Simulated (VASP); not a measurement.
# AgS (F-43m) in VASP: notebook

Runs on AgS. Level: PBEsol. Tasks: single point.

Everything below comes from runs of VASP 6.6.1. Logs are shortened: lines on timing, memory, paths and dates and some standing lists are left out, and cuts for length are marked.

## 1. The cell of the first run

Symmetry: F-43m, No. 216, cubic system. Conventional cell: a = 5.429 Å, b = 5.429 Å, c = 5.429 Å, α = 90.00°, β = 90.00°, γ = 90.00°. Ag (site symmetry -43m) has 4 S at 2.35 Å within 3.1 Å. S (site symmetry -43m) has 4 Ag at 2.35 Å within 3.1 Å.

## 2. Single point, PBEsol

Contents of INCAR:

```
SYSTEM = AgS
ALGO     = Normal         ! electronic algorithm
EDIFF    = 1E-6           ! SCF threshold, eV
ENCUT    = 500            ! plane-wave cutoff, eV
GGA      = PS             ! functional
GGA_COMPAT= .False.      
ISIF     = 2              ! what is computed and relaxed
ISMEAR   = -1             ! smearing method
LASPH    = .True.         ! aspherical terms in the spheres
LCHARG   = .False.        ! write CHGCAR
LREAL    = .False.        ! projectors in reciprocal space
LWAVE    = .False.        ! write WAVECAR
NBANDS   = 16             ! bands
NELM     = 120            ! most SCF steps
PREC     = Accurate       ! precision mode
SIGMA    = 0.1            ! smearing width, eV
```

Contents of KPOINTS:

```
k-points
0
Gamma
  9 9 9
  0 0 0
```

Contents of POSCAR:

```
AgS
1.0
    0.0000000000      2.7146330000      2.7146330000
    2.7146330000      0.0000000000      2.7146330000
    2.7146330000      2.7146330000      0.0000000000
Ag S
1 1
Direct
    0.0000000000      0.0000000000      0.0000000000
    0.2500000000      0.2500000000      0.2500000000
```

Potentials or basis: VASP PAW PBE potentials, release 64 (Ag, S).

Launch:

```bash
> cat potpaw_PBE.64/Ag/POTCAR potpaw_PBE.64/S/POTCAR > POTCAR
> mpirun -np 1 vasp_std > vasp.out
```

OUTCAR:

```text
SYSTEM = AgS
   EDIFF = 1E-6
   ENCUT = 500
   GGA = PS
   ISIF = 2
   ISMEAR = -1
   LASPH = .True.
   LREAL = .False.
   NELM = 120
   PREC = Accurate

 ion  position               nearest neighbor table
   1  0.000  0.000  0.000-   2 2.35   2 2.35   2 2.35   2 2.35
   2  0.250  0.250  0.250-   1 2.35   1 2.35   1 2.35   1 2.35

  LATTYP: Found a face centered cubic cell.
 ALAT       =     5.4292660000

  Lattice vectors:

 A1 = (   0.0000000000,   2.7146330000,   2.7146330000)
 A2 = (   2.7146330000,   0.0000000000,   2.7146330000)
 A3 = (   2.7146330000,   2.7146330000,   0.0000000000)

Analysis of symmetry for initial positions (statically):
=====================================================================
 Subroutine PRICEL returns:
 Original cell was already a primitive cell.

 Routine SETGRP: Setting up the symmetry group for a
 face centered cubic supercell.

 Subroutine GETGRP returns: Found 24 space group operations
 (whereof 24 operations were pure point group operations)
 out of a pool of 48 trial point group operations.

The static configuration has the point symmetry T_d .

Analysis of symmetry for dynamics (positions and initial velocities):
=====================================================================
 Subroutine PRICEL returns:
 Original cell was already a primitive cell.

 Routine SETGRP: Setting up the symmetry group for a
 face centered cubic supercell.

 Subroutine GETGRP returns: Found 24 space group operations
 (whereof 24 operations were pure point group operations)
 out of a pool of 48 trial point group operations.

The dynamic configuration has the point symmetry T_d .

 Subroutine INISYM returns: Found 24 space group operations
 (whereof 24 operations are pure point group operations),
 and found     1 'primitive' translations

----------------------------------------------------------------------------------------

                                     Primitive cell

  volume of cell :      40.0095

  direct lattice vectors                    reciprocal lattice vectors
     0.000000000  2.714633000  2.714633000    -0.184186960  0.184186960  0.184186960
     2.714633000  0.000000000  2.714633000     0.184186960 -0.184186960  0.184186960
     2.714633000  2.714633000  0.000000000     0.184186960  0.184186960 -0.184186960

  length of vectors
     3.839070805  3.839070805  3.839070805     0.319021173  0.319021173  0.319021173

  position of ions in fractional coordinates (direct lattice)
     0.000000000  0.000000000  0.000000000
     0.250000000  0.250000000  0.250000000

  ion indices of the primitive-cell ions
   primitive index   ion index
                 1           1
                 2           2

----------------------------------------------------------------------------------------

 KPOINTS: k-points

Automatic generation of k-mesh.
 Grid dimensions read from file:
 generate k-points for:    9    9    9

 Generating k-lattice:

  Cartesian coordinates                     Fractional coordinates (reciprocal lattice)
    -0.020465218  0.020465218  0.020465218     0.111111111  0.000000000  0.000000000
     0.020465218 -0.020465218  0.020465218     0.000000000  0.111111111  0.000000000
     0.020465218  0.020465218 -0.020465218     0.000000000  0.000000000  0.111111111

  Length of vectors
     0.035446797  0.035446797  0.035446797

  Shift w.r.t. Gamma in fractional coordinates (k-lattice)
     0.000000000  0.000000000  0.000000000

 Subroutine IBZKPT returns following result:
 ===========================================

 Found     35 irreducible k-points:

 Following reciprocal coordinates:
            Coordinates               Weight
  0.000000  0.000000  0.000000      1.000000
  0.111111  0.000000  0.000000      8.000000
  0.222222  0.000000  0.000000      8.000000
  0.333333  0.000000  0.000000      8.000000
  0.444444  0.000000  0.000000      8.000000
  0.111111  0.111111  0.000000      6.000000
[... 16 lines left out ...]
 -0.333333  0.333333  0.000000     12.000000
  0.444444  0.444444  0.000000      6.000000
 [... further k-points ...]
   k-points           NKPTS =     35   k-points in BZ     NKDIM =     35   number of bands    NBANDS=     16
   number of dos      NEDOS =    301   number of ions     NIONS =      2
   total plane-waves  NPLWV =  21952
   dimension x,y,z NGX =    28 NGY =   28 NGZ =   28
   dimension x,y,z NGXF=    56 NGYF=   56 NGZF=   56
   ions per type =               1   1
   NGX,Y,Z   is equivalent  to a cutoff of  12.13, 12.13, 12.13 a.u.
   NGXF,Y,Z  is equivalent  to a cutoff of  24.25, 24.25, 24.25 a.u.
 SYSTEM =  AgS
   PREC   = accura    normal or accurate (medium, high low for compatibility)
   ISTART =      0    job   : 0-new  1-cont  2-samecut
   ICHARG =      2    charge: 1-file 2-atom 10-const
   ISPIN  =      1    spin polarized calculation?
   LNONCOLLINEAR =      F non collinear calculations
   LSORBIT =      F    spin-orbit coupling
   LASPH  =      T    aspherical Exc in radial PAW
   ENCUT  =  500.0 eV  36.75 Ry    6.06 a.u.   7.00  7.00  7.00*2*pi/ulx,y,z
   NELM   =    120;   NELMIN=  2; NELMDL= -5     # of ELM steps
   EDIFF  = 0.1E-05   stopping-criterion for ELM
   LREAL  =      F    real-space projection
[... 7 lines left out ...]
   TEBEG  =    0.0;   TEEND  =   0.0 temperature during run
   PSTRESS=    0.0 pullay stress
   NELECT =      17.0000    total number of electrons
   NUPDOWN=      -1.0000    fix difference up-down
   EMIN   =  10.00;   EMAX   =-10.00  energy-range for DOS
   EFERMI =   0.00;   METHOD = LEGACY
   ISMEAR =    -1;   SIGMA  =   0.10  broadening in eV -4-tet -1-fermi 0-gaus
   EFERMI_NEDOS =   21; number of points for ismear=-14 and -15
   IALGO  =     38    algorithm
   IMIX   =      4    mixing-type and parameters
     AMIX     =   0.40;   BMIX     =  1.00
     AMIX_MAG =   1.60;   BMIX_MAG =  1.00
  volume/ion in A,a.u.               =      20.00       135.00
  Fermi-wavevector in a.u.,A,eV,Ry     =   1.230750  2.325781 20.609381  1.514747
  Thomas-Fermi vector in A             =   2.365587
   LORBIT       =      0    0 simple, 1 ext, 2 COOP (PROOUT), +10 PAW based schemes
   GGA     = PS    functional components
   LHFCALC =     F    Hartree Fock is set to
   AEXX    =    0.0000 exact exchange contribution
   IVDW    =     0    specifies the selected vdW correction
   LEPSILON=     F    determine dielectric tensor
   LRPA    =     F    only Hartree local field effects (RPA)
 non-spin polarized calculation
  energy-cutoff  :      500.00
  volume of cell :       40.01
 maximum number of plane-waves:      1026
   NGX = 13   NGY = 13   NGZ = 13

 number of electron      17.0000002 magnetization

 Free energy of the ion-electron system (eV)
  ---------------------------------------------------
  ext. energy  EPLUGINS =         0.00000000
  ---------------------------------------------------
  free energy    TOTEN  =        -7.35033716 eV

  energy without entropy =       -7.30257383  energy(sigma->0) =       -7.32645549

 E-fermi :   5.0733     XC(G=0): -10.4364

 val. band max:        5.0380694696   @ k =  -0.4444   0.1111   0.0000
 cond. band min:       5.1067489882   @ k =   0.2222   0.2222   0.0000
 fundamental gap:      0.0686795186
 Fermi energy:         5.0732504196

 k-point     1 :       0.0000    0.0000    0.0000
  band No.  band energies     occupation
      1      -8.5302      2.00000
      2      -0.8561      2.00000
      3      -0.8561      2.00000
      4      -0.8561      2.00000
      5       0.8616      2.00000
      6       0.8616      2.00000
[... 8 lines left out ...]
     15      17.9088      0.00000
     16      18.8085      0.00000

 k-point     2 :       0.1111    0.0000    0.0000
  band No.  band energies     occupation
      1      -8.4533      2.00000
      2      -0.8685      2.00000
      3      -0.8128      2.00000
      4      -0.8128      2.00000
      5       0.8538      2.00000
      6       0.8538      2.00000
[... 8 lines left out ...]
     15      17.2981      0.00000
     16      18.7494      0.00000

 k-point     3 :       0.2222    0.0000    0.0000
  band No.  band energies     occupation
      1      -8.2526      2.00000
      2      -0.8417      2.00000
      3      -0.7090      2.00000
      4      -0.7090      2.00000
      5       0.8541      2.00000
      6       0.8541      2.00000
[... 8 lines left out ...]
     15      16.8645      0.00000
     16      18.0926      0.00000

 k-point     4 :       0.3333    0.0000    0.0000
  band No.  band energies     occupation
      1      -8.0140      2.00000
      2      -0.6435      2.00000
      3      -0.6071      2.00000
      4      -0.6071      2.00000
      5       0.8997      2.00000
      6       0.8997      2.00000
[... 8 lines left out ...]
     15      17.3903      0.00000
     16      17.7219      0.00000

 k-point     5 :       0.4444    0.0000    0.0000
  band No.  band energies     occupation
      1      -7.8521      2.00000
      2      -0.5541      2.00000
      3      -0.5541      2.00000
      4      -0.2516      2.00000
      5       0.9645      2.00000
      6       0.9645      2.00000
[... 8 lines left out ...]
     15      18.4688      0.00000
     16      18.4688      0.00000

 k-point     6 :       0.1111    0.1111    0.0000
  band No.  band energies     occupation
      1      -8.4277      2.00000
      2      -0.9115      2.00000
      3      -0.7771      2.00000
      4      -0.7771      2.00000
      5       0.8059      2.00000
      6       0.8938      2.00000
[... 8 lines left out ...]
     15      17.8747      0.00000
     16      19.7108      0.00000

 k-point     7 :       0.2222    0.1111    0.0000
  band No.  band energies     occupation
      1      -8.2682      2.00000
      2      -0.9260      2.00000
      3      -0.6779      2.00000
      4      -0.6707      2.00000
      5       0.7674      2.00000
      6       0.9221      2.00000
[... 8 lines left out ...]
     15      17.5947      0.00000
     16      19.3560      0.00000

 k-point     8 :       0.3333    0.1111    0.0000
  band No.  band energies     occupation
      1      -8.0416      2.00000
      2      -0.8098      2.00000
      3      -0.5552      2.00000
      4      -0.5525      2.00000
      5       0.7975      2.00000
      6       0.9612      2.00000
[... 8 lines left out ...]
     15      17.8198      0.00000
     16      18.8083      0.00000

 k-point     9 :       0.4444    0.1111    0.0000
  band No.  band energies     occupation
      1      -7.8531      2.00000
      2      -0.6162      2.00000
      3      -0.4890      2.00000
      4      -0.3169      2.00000
      5       0.9178      2.00000
      6       0.9930      2.00000
[... 8 lines left out ...]
     15      18.6219      0.00000
     16      18.8895      0.00000
[... 172 lines left out ...]
 k-point    19 :      -0.2222    0.2222    0.0000
  band No.  band energies     occupation
      1      -7.9303      2.00000
      2      -0.5899      2.00000
      3      -0.5627      2.00000
      4      -0.5130      2.00000
      5       0.7743      2.00000
      6       1.0027      2.00000
[... 8 lines left out ...]
     15      18.8840      0.00000
     16      20.2462      0.00000

 k-point    20 :       0.3333    0.3333    0.0000
  band No.  band energies     occupation
      1      -7.8453      2.00000
      2      -1.0613      2.00000
      3      -0.2075      2.00000
      4      -0.2075      2.00000
      5       0.7014      2.00000
      6       1.0727      2.00000
[... 8 lines left out ...]
     15      17.6809      0.00000
     16      22.2006      0.00000

 k-point    21 :       0.4444    0.3333    0.0000
  band No.  band energies     occupation
      1      -7.7112      2.00000
      2      -0.9875      2.00000
      3      -0.0741      2.00000
      4      -0.0395      2.00000
      5       0.8904      2.00000
      6       1.0893      2.00000
[... 8 lines left out ...]
     15      18.2641      0.00000
     16      20.9546      0.00000

 k-point    22 :      -0.4444    0.3333    0.0000
  band No.  band energies     occupation
      1      -7.6393      2.00000
      2      -0.8182      2.00000
      3      -0.0693      2.00000
      4       0.2007      2.00000
      5       1.0163      2.00000
      6       1.1924      2.00000
[... 8 lines left out ...]
     15      18.6783      0.00000
     16      20.3086      0.00000

 k-point    23 :      -0.3333    0.3333    0.0000
  band No.  band energies     occupation
      1      -7.6630      2.00000
      2      -0.6734      2.00000
      3      -0.1916      2.00000
      4       0.5005      2.00000
      5       0.6181      2.00000
      6       0.9026      2.00000
[... 8 lines left out ...]
     15      17.8463      0.00000
     16      21.0719      0.00000

 k-point    24 :       0.4444    0.4444    0.0000
  band No.  band energies     occupation
      1      -7.6333      2.00000
      2      -1.0543      2.00000
      3       0.0963      2.00000
      4       0.0963      2.00000
      5       1.0065      2.00000
      6       1.1367      2.00000
[... 8 lines left out ...]
     15      17.6094      0.00000
     16      20.3153      0.00000

 [... further k-points ...]
[... 5 lines left out ...]
  --------------------------------------------------------------------------------------
  -------------------------------------------------------------------------------------
  Total        1.8864469      1.8864469      1.8864469      0.0000000      0.0000000      0.0000000
  in kB       75.5425786     75.5425786     75.5425786      0.0000000      0.0000000      0.0000000
  external PRESSURE =      75.5425786 kB  Pullay stress =       0.0000000 kB

 VOLUME and BASIS-vectors are now :
 -----------------------------------------------------------------------------
  energy-cutoff  :      500.00
  volume of cell :       40.01
      direct lattice vectors                 reciprocal lattice vectors
     0.000000000  2.714633000  2.714633000    -0.184186960  0.184186960  0.184186960
     2.714633000  0.000000000  2.714633000     0.184186960 -0.184186960  0.184186960
     2.714633000  2.714633000  0.000000000     0.184186960  0.184186960 -0.184186960

 POSITION                                       TOTAL-FORCE (eV/Angst)
 -----------------------------------------------------------------------------------
      0.00000      0.00000      0.00000         0.000000      0.000000     -0.000000
      1.35732      1.35732      1.35732        -0.000000     -0.000000      0.000000
 -----------------------------------------------------------------------------------
    total drift:                               -0.000000     -0.000000     -0.000000

  FREE ENERGIE OF THE ION-ELECTRON SYSTEM (eV)
  ---------------------------------------------------
  free  energy   TOTEN  =        -7.3503371590 eV

  energy  without entropy=       -7.3025738271  energy(sigma->0) =       -7.32645549
```

Wall time 17 s (1 thread of Intel Xeon (Emerald Rapids), shared host); peak memory 0.17 GiB.

Results:

```yaml
Free_energy: -7.3503 eV
Pressure: 7.6 GPa
Band_gap_on_the_k_mesh: zero (an odd number of electrons rules out a gap without spin polarisation)
```

Caveat: the cell stands under pressure; the PAW data sets were made with another functional, which shifts forces and pressure a little; an odd number of electrons without spin polarisation forces a metal; a magnetic or distorted state may lie lower.

(Part 1 of 2 ends here.)

The gap in the log of VASP goes by the Fermi energy; the results here count the filled bands.